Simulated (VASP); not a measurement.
Crystal: TePt2.

```
Te Pt
1.0
     5.43718    0.00000    0.00000
     0.00000    5.43718    0.00000
     0.00000    0.00000    3.65673
Te Pt
2 4
Cartesian
  0.0000 0.0000 0.0000
  2.7186 2.7186 1.8284
  1.6698 1.6698 0.0000
  1.0488 4.3883 1.8284
  3.7674 3.7674 0.0000
  4.3883 1.0488 1.8284
```

The cell was generated, and may not be a known phase.

- Program: VASP 6.6.1
- Task: relaxation of cell and atoms
- Functional: PBE
- Potentials or basis: VASP PAW PBE potentials, release 64 (Te, Pt)
- Cutoff: 500 eV
- k mesh: 3 × 3 × 4
- Occupations: gaussian, width 0.2 eV
- Spin: no spin polarisation

At the start: pressure 63.4 GPa; volume 18.02 Å³/atom.

Q: Where does the relaxation end?

A: Over 16 steps the energy falls by 1067.5 meV/atom and the volume is 23.62 Å³/atom (+31.1 %); space group P4_2/mnm (No. 136, to 0.1 Å) before and after.

The path:
| step | energy change (eV) | largest force (eV/Å) | pressure (GPa) | volume (Å³) |
| --- | --- | --- | --- | --- |
| 1 | 0.0000 | 0.8324 | 63.43 | 108.10 |
| 2 | 2.8518 | 0.0705 | -11.60 | 261.54 |
| 3 | -5.3965 | 0.8520 | -5.21 | 153.77 |
| 4 | -5.5229 | 0.8460 | -2.58 | 148.66 |
| 5 | -5.5552 | 0.8280 | 0.03 | 144.53 |
| 6 | -5.5544 | 0.8325 | -0.51 | 145.33 |
| 7 | -5.7083 | 0.8079 | -0.93 | 145.42 |
| 8 | -6.2030 | 0.5575 | -1.97 | 145.44 |
| 9 | -5.4198 | 3.7591 | 2.98 | 144.51 |
| 10 | -6.3153 | 0.3202 | -2.15 | 145.37 |
| 11 | -6.3583 | 0.3973 | -1.74 | 145.18 |
| 12 | -6.3670 | 0.1061 | -1.98 | 145.25 |
| 13 | -6.2353 | 0.8093 | 6.41 | 134.56 |
| 14 | -6.3947 | 0.2719 | 0.14 | 141.99 |
| 15 | -6.4001 | 0.1123 | -0.38 | 141.54 |
| 16 | -6.4048 | 0.0441 | -0.20 | 141.73 |

Final structure:
```
Te Pt
1.0
     5.59996    0.00000    0.00000
     0.00000    5.59996    0.00000
     0.00000    0.00000    4.51943
Te Pt
2 4
Cartesian
  0.0000 0.0000 0.0000
  2.8000 2.8000 2.2597
  1.8401 1.8401 0.0000
  0.9599 4.6401 2.2597
  3.7599 3.7599 0.0000
  4.6401 0.9599 2.2597
```

Caveat: the k points lie up to 0.37 Å⁻¹ apart in the final cell, too coarse for converged energies and pressures of a metal; the volume moved by over 15 % at a fixed basis, so the end points are rough; the relaxation stopped at a loose force limit of 0.08 eV/Å, so its end isn't a converged minimum.

Cost: the PBE cell relaxation behind this (6 atoms in its input) took 3.7 min on one MPI rank of Intel Xeon 8481C. Launch command: `mpirun -np 1 vasp_std > vasp.out`. The host was shared with other jobs, which can slow a run.
